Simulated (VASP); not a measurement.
# Sb5Se (P6/mmm) in VASP: further runs

Runs on Sb5Se. Level: PBE. Tasks: single point, relaxation of cell and atoms.

Everything below comes from runs of VASP 6.6.1. Logs are shortened: lines on timing, memory, paths and dates and some standing lists are left out, and cuts for length are marked.

## 1. The cell of the first run

The structure is hexagonal, space group P6/mmm (No. 191). Conventional cell: a = 6.004 Å, b = 6.004 Å, c = 5.627 Å, α = 90.00°, β = 90.00°, γ = 120.00°. Within 4.3 Å of Sb (site symmetry -6m2) lie 9 Sb at 3.30 to 3.47 Å and 3 Se at 3.47 Å. Sb (site symmetry mmm) has 8 Sb at 3.00 to 3.30 Å and 4 Se at 4.11 Å within 4.2 Å. Within 4.6 Å of Se (site symmetry 6/mmm) lie 18 Sb at 3.47 to 4.11 Å.

## 2. Single point, PBE

The input, INCAR:

```
SYSTEM = Sb5Se
  ALGO = Fast
  EDIFF = 1E-6
  ENCUT = 520
  GGA = PE
  ISIF = 2
  ISMEAR = -1
  LASPH = .True.
  LCHARG = .False.
  LREAL = .False.
  LWAVE = .False.
  NBANDS = 24
  NELM = 60
  PREC = Accurate
  SIGMA = 0.1
```

The input, KPOINTS:

```
k-points
0
Gamma
  6 6 8
  0 0 0
```

The input, POSCAR:

```
Sb5Se
1.0
    6.0039066421      0.0000000027      0.0000000000
   -3.0019533234      5.1995356727      0.0000000000
    0.0000000000      0.0000000000      5.6272777773
Sb Se
5 1
Direct
    0.3333333333      0.6666666667      0.0000000000
    0.6666666667      0.3333333333      0.0000000000
    0.5000000000      0.0000000000      0.5000000000
    0.5000000000      0.5000000000      0.5000000000
    0.0000000000      0.5000000000      0.5000000000
    0.0000000000      0.0000000000      0.0000000000
```

Potentials or basis: VASP PAW PBE potentials, release 64 (Sb, Se).

Launch:

```console
cat potpaw_PBE.64/Sb/POTCAR potpaw_PBE.64/Se/POTCAR > POTCAR
mpirun -np 1 vasp_std > vasp.out
```

OUTCAR:

```text
SYSTEM = Sb5Se
   EDIFF = 1E-6
   ENCUT = 520
   GGA = PE
   ISIF = 2
   ISMEAR = -1
   LASPH = .True.
   LREAL = .False.
   NELM = 60
   PREC = Accurate

 ion  position               nearest neighbor table
   1  0.333  0.667  0.000-   5 3.30   5 3.30   3 3.30   3 3.30   4 3.30   4 3.30   2 3.47   2 3.47
                             2 3.47
   2  0.667  0.333  0.000-   5 3.30   5 3.30   3 3.30   3 3.30   4 3.30   4 3.30   1 3.47   1 3.47
                             1 3.47
   3  0.500  0.000  0.500-   5 3.00   5 3.00   4 3.00   4 3.00   1 3.30   2 3.30   1 3.30   2 3.30

   4  0.500  0.500  0.500-   5 3.00   5 3.00   3 3.00   3 3.00   1 3.30   2 3.30   1 3.30   2 3.30

   5  0.000  0.500  0.500-   4 3.00   4 3.00   3 3.00   3 3.00   1 3.30   2 3.30   1 3.30   2 3.30

   6  0.000  0.000  0.000-

  LATTYP: Found a hexagonal cell.
 ALAT       =     6.0039066421
 C/A-ratio  =     0.9372693669

  Lattice vectors:

 A1 = (   6.0039066421,   0.0000000027,   0.0000000000)
 A2 = (  -3.0019533234,   5.1995356727,   0.0000000000)
 A3 = (   0.0000000000,   0.0000000000,   5.6272777773)

Analysis of symmetry for initial positions (statically):
=====================================================================
 Subroutine PRICEL returns:
 Original cell was already a primitive cell.

 Routine SETGRP: Setting up the symmetry group for a
 hexagonal supercell.

 Subroutine GETGRP returns: Found 24 space group operations
 (whereof 24 operations were pure point group operations)
 out of a pool of 24 trial point group operations.

The static configuration has the point symmetry D_6h.

Analysis of symmetry for dynamics (positions and initial velocities):
=====================================================================
 Subroutine PRICEL returns:
 Original cell was already a primitive cell.

 Routine SETGRP: Setting up the symmetry group for a
 hexagonal supercell.

 Subroutine GETGRP returns: Found 24 space group operations
 (whereof 24 operations were pure point group operations)
 out of a pool of 24 trial point group operations.

The dynamic configuration has the point symmetry D_6h.

 Subroutine INISYM returns: Found 24 space group operations
 (whereof 24 operations are pure point group operations),
 and found     1 'primitive' translations

----------------------------------------------------------------------------------------

                                     Primitive cell

  volume of cell :     175.6697

  direct lattice vectors                    reciprocal lattice vectors
     6.003906642  0.000000003  0.000000000     0.166558219  0.096162433  0.000000000
    -3.001953323  5.199535673  0.000000000    -0.000000000  0.192324866  0.000000000
     0.000000000  0.000000000  5.627277777     0.000000000  0.000000000  0.177705818

  length of vectors
     6.003906642  6.003906642  5.627277777     0.192324866  0.192324866  0.177705818

  position of ions in fractional coordinates (direct lattice)
     0.333333333  0.666666667  0.000000000
     0.666666667  0.333333333  0.000000000
     0.500000000  0.000000000  0.500000000
     0.500000000  0.500000000  0.500000000
     0.000000000  0.500000000  0.500000000
     0.000000000  0.000000000  0.000000000

  ion indices of the primitive-cell ions
   primitive index   ion index
                 1           1
                 2           2
                 3           3
                 4           4
                 5           5
                 6           6

----------------------------------------------------------------------------------------

 KPOINTS: k-points

Automatic generation of k-mesh.
 Grid dimensions read from file:
 generate k-points for:    6    6    8

 Generating k-lattice:

  Cartesian coordinates                     Fractional coordinates (reciprocal lattice)
     0.027759703  0.016027072  0.000000000     0.166666667  0.000000000  0.000000000
    -0.000000000  0.032054144  0.000000000     0.000000000  0.166666667  0.000000000
     0.000000000  0.000000000  0.022213227     0.000000000  0.000000000  0.125000000

  Length of vectors
     0.032054144  0.032054144  0.022213227

  Shift w.r.t. Gamma in fractional coordinates (k-lattice)
     0.000000000  0.000000000  0.000000000

 Subroutine IBZKPT returns following result:
 ===========================================

 Found     35 irreducible k-points:

 Following reciprocal coordinates:
            Coordinates               Weight
  0.000000  0.000000  0.000000      1.000000
  0.166667 -0.000000  0.000000      6.000000
  0.333333 -0.000000  0.000000      6.000000
  0.500000 -0.000000  0.000000      3.000000
  0.166667  0.166667  0.000000      6.000000
  0.333333  0.166667  0.000000     12.000000
[... 16 lines left out ...]
  0.166667 -0.000000  0.375000     12.000000
  0.333333 -0.000000  0.375000     12.000000
 [... further k-points ...]
   k-points           NKPTS =     35   k-points in BZ     NKDIM =     35   number of bands    NBANDS=     24
   number of dos      NEDOS =    301   number of ions     NIONS =      6
   total plane-waves  NPLWV =  96768
   dimension x,y,z NGX =    48 NGY =   48 NGZ =   42
   dimension x,y,z NGXF=    96 NGYF=   96 NGZF=   84
   ions per type =               5   1
   NGX,Y,Z   is equivalent  to a cutoff of  13.29, 13.29, 12.41 a.u.
   NGXF,Y,Z  is equivalent  to a cutoff of  26.58, 26.58, 24.82 a.u.
 SYSTEM =  Sb5Se
   PREC   = accura    normal or accurate (medium, high low for compatibility)
   ISTART =      0    job   : 0-new  1-cont  2-samecut
   ICHARG =      2    charge: 1-file 2-atom 10-const
   ISPIN  =      1    spin polarized calculation?
   LNONCOLLINEAR =      F non collinear calculations
   LSORBIT =      F    spin-orbit coupling
   LASPH  =      T    aspherical Exc in radial PAW
   ENCUT  =  520.0 eV  38.22 Ry    6.18 a.u.  11.16 11.16 10.46*2*pi/ulx,y,z
   NELM   =     60;   NELMIN=  2; NELMDL= -5     # of ELM steps
   EDIFF  = 0.1E-05   stopping-criterion for ELM
   LREAL  =      F    real-space projection
   EDIFFG = 0.1E-04   stopping-criterion for IOM
   NSW    =      0    number of steps for IOM
   IBRION =     -1    ionic relax: 0-MD 1-quasi-New 2-CG
   NFREE  =      0    steps in history (QN), initial steepest desc. (CG)
   ISIF   =      2    stress and relaxation
   ISYM   =      2    0-nonsym 1-usesym 2-fastsym
   POTIM  = 0.5000    time-step for ionic-motion
   TEBEG  =    0.0;   TEEND  =   0.0 temperature during run
   PSTRESS=    0.0 pullay stress
   NELECT =      31.0000    total number of electrons
   NUPDOWN=      -1.0000    fix difference up-down
   EMIN   =  10.00;   EMAX   =-10.00  energy-range for DOS
   EFERMI =   0.00;   METHOD = LEGACY
   ISMEAR =    -1;   SIGMA  =   0.10  broadening in eV -4-tet -1-fermi 0-gaus
   EFERMI_NEDOS =   21; number of points for ismear=-14 and -15
   IALGO  =     68    algorithm
   IMIX   =      4    mixing-type and parameters
     AMIX     =   0.40;   BMIX     =  1.00
     AMIX_MAG =   1.60;   BMIX_MAG =  1.00
  volume/ion in A,a.u.               =      29.28       197.58
  Fermi-wavevector in a.u.,A,eV,Ry     =   0.918255  1.735250 11.472317  0.843192
  Thomas-Fermi vector in A             =   2.043316
   LORBIT       =      0    0 simple, 1 ext, 2 COOP (PROOUT), +10 PAW based schemes
   GGA     = PE    functional components
   LHFCALC =     F    Hartree Fock is set to
   AEXX    =    0.0000 exact exchange contribution
   IVDW    =     0    specifies the selected vdW correction
   LEPSILON=     F    determine dielectric tensor
   LRPA    =     F    only Hartree local field effects (RPA)
 non-spin polarized calculation
 RMM-DIIS sequential band-by-band and
  energy-cutoff  :      520.00
  volume of cell :      175.67
 maximum number of plane-waves:      4784
 NGX is ok and might be reduce to    48

 number of electron      31.0000002 magnetization

 Free energy of the ion-electron system (eV)
  ---------------------------------------------------
  ext. energy  EPLUGINS =         0.00000000
  ---------------------------------------------------
  free energy    TOTEN  =       -22.03534706 eV

  energy without entropy =      -21.90664764  energy(sigma->0) =      -21.97099735

 E-fermi :   6.3870     XC(G=0):  -9.5715

 val. band max:        6.3847081847   @ k =   0.3333  -0.0000   0.0000
 cond. band min:       6.4118573197   @ k =   0.5000  -0.0000   0.5000
 fundamental gap:      0.0271491350
 Fermi energy:         6.3869933255

 k-point     1 :       0.0000    0.0000    0.0000
  band No.  band energies     occupation
      1      -6.5101      2.00000
      2      -4.9570      2.00000
      3      -2.3089      2.00000
      4      -2.2084      2.00000
      5      -1.4041      2.00000
      6      -1.4041      2.00000
[... 16 lines left out ...]
     23      10.9024      0.00000
     24      11.0580      0.00000

 k-point     2 :       0.1667   -0.0000    0.0000
  band No.  band energies     occupation
      1      -6.3806      2.00000
      2      -4.9724      2.00000
      3      -3.0229      2.00000
      4      -2.1809      2.00000
      5      -1.4989      2.00000
      6      -1.0411      2.00000
[... 16 lines left out ...]
     23      11.0969      0.00000
     24      11.2118      0.00000

 k-point     3 :       0.3333   -0.0000    0.0000
  band No.  band energies     occupation
      1      -6.0067      2.00000
      2      -5.0766      2.00000
      3      -3.9236      2.00000
      4      -2.0480      2.00000
      5      -1.6645      2.00000
      6      -1.0822      2.00000
[... 16 lines left out ...]
     23      10.8355      0.00000
     24      11.4351      0.00000

 k-point     4 :       0.5000   -0.0000    0.0000
  band No.  band energies     occupation
      1      -5.4724      2.00000
      2      -5.4683      2.00000
      3      -4.2957      2.00000
      4      -1.8886      2.00000
      5      -1.7382      2.00000
      6      -1.3103      2.00000
[... 16 lines left out ...]
     23      10.3768      0.00000
     24      11.8109      0.00000

 k-point     5 :       0.1667    0.1667    0.0000
  band No.  band energies     occupation
      1      -6.1280      2.00000
      2      -5.0160      2.00000
      3      -3.7418      2.00000
      4      -2.1140      2.00000
      5      -1.6070      2.00000
      6      -0.9966      2.00000
[... 16 lines left out ...]
     23      10.9385      0.00000
     24      11.1321      0.00000

 k-point     6 :       0.3333    0.1667    0.0000
  band No.  band energies     occupation
      1      -5.6625      2.00000
      2      -5.1808      2.00000
      3      -4.4240      2.00000
      4      -1.9100      2.00000
      5      -1.7209      2.00000
      6      -1.2601      2.00000
[... 16 lines left out ...]
     23      10.3113      0.00000
     24      10.7939      0.00000
[... 379 lines left out ...]
 k-point    21 :       0.3333    0.3333    0.2500
  band No.  band energies     occupation
      1      -5.3391      2.00000
      2      -4.7655      2.00000
      3      -4.7655      2.00000
      4      -2.4408      2.00000
      5      -2.4408      2.00000
      6      -1.7556      2.00000
[... 16 lines left out ...]
     23       9.6989      0.00000
     24       9.7078      0.00000

 k-point    22 :       0.0000    0.0000    0.3750
  band No.  band energies     occupation
      1      -5.9931      2.00000
      2      -5.3167      2.00000
      3      -3.4359      2.00000
      4      -1.8548      2.00000
      5      -1.2032      2.00000
      6      -1.2032      2.00000
[... 16 lines left out ...]
     23      11.1314      0.00000
     24      11.9879      0.00000

 k-point    23 :       0.1667   -0.0000    0.3750
  band No.  band energies     occupation
      1      -5.8797      2.00000
      2      -5.2456      2.00000
      3      -3.4592      2.00000
      4      -2.4452      2.00000
      5      -1.6101      2.00000
      6      -1.2898      2.00000
[... 16 lines left out ...]
     23      10.4904      0.00000
     24      11.3819      0.00000

 k-point    24 :       0.3333   -0.0000    0.3750
  band No.  band energies     occupation
      1      -5.5858      2.00000
      2      -5.0733      2.00000
      3      -3.5089      2.00000
      4      -3.3508      2.00000
      5      -2.2033      2.00000
      6      -1.4432      2.00000
[... 16 lines left out ...]
     23       9.0400      0.00000
     24      11.6688      0.00000

 [... further k-points ...]
[... 5 lines left out ...]
  --------------------------------------------------------------------------------------
  -------------------------------------------------------------------------------------
  Total       -0.0509813     -0.0509813      0.2399139      0.0000000     -0.0000000      0.0000000
  in kB       -0.4649692     -0.4649692      2.1881097      0.0000000     -0.0000000      0.0000000
  external PRESSURE =       0.4193904 kB  Pullay stress =       0.0000000 kB

 VOLUME and BASIS-vectors are now :
 -----------------------------------------------------------------------------
  energy-cutoff  :      520.00
  volume of cell :      175.67
      direct lattice vectors                 reciprocal lattice vectors
     6.003906642  0.000000003  0.000000000     0.166558219  0.096162433  0.000000000
    -3.001953323  5.199535673  0.000000000    -0.000000000  0.192324866  0.000000000
     0.000000000  0.000000000  5.627277777     0.000000000  0.000000000  0.177705818

 POSITION                                       TOTAL-FORCE (eV/Angst)
 -----------------------------------------------------------------------------------
     -0.00000      3.46636      0.00000        -0.000000     -0.000000      0.000000
      3.00195      1.73318      0.00000        -0.000000      0.000000      0.000000
      3.00195      0.00000      2.81364         0.000000      0.000000      0.000000
      1.50098      2.59977      2.81364         0.000000      0.000000      0.000000
     -1.50098      2.59977      2.81364         0.000000      0.000000      0.000000
      0.00000      0.00000      0.00000         0.000000      0.000000      0.000000
 -----------------------------------------------------------------------------------
    total drift:                               -0.000000     -0.000000      0.000000

  FREE ENERGIE OF THE ION-ELECTRON SYSTEM (eV)
  ---------------------------------------------------
  free  energy   TOTEN  =       -22.0353470563 eV

  energy  without entropy=      -21.9066476390  energy(sigma->0) =      -21.97099735
```

Run time: 5.2 min. Hardware: 1 thread of Oxide Virtual Turin-like, shared host; peak memory 0.33 GiB.

Results:

```
Free energy            : -22.0353 eV
Pressure               : 0.0 GPa
Band gap on the k mesh : zero (an odd number of electrons rules out a gap without spin polarisation)
```

Caveat: spin-orbit coupling is left out, which moves the levels of the heavy elements; an odd number of electrons without spin polarisation forces a metal; a magnetic or distorted state may lie lower.

(Continued in part 2 of 2.)

The gap in the log of VASP goes by the Fermi energy; the results here count the filled bands.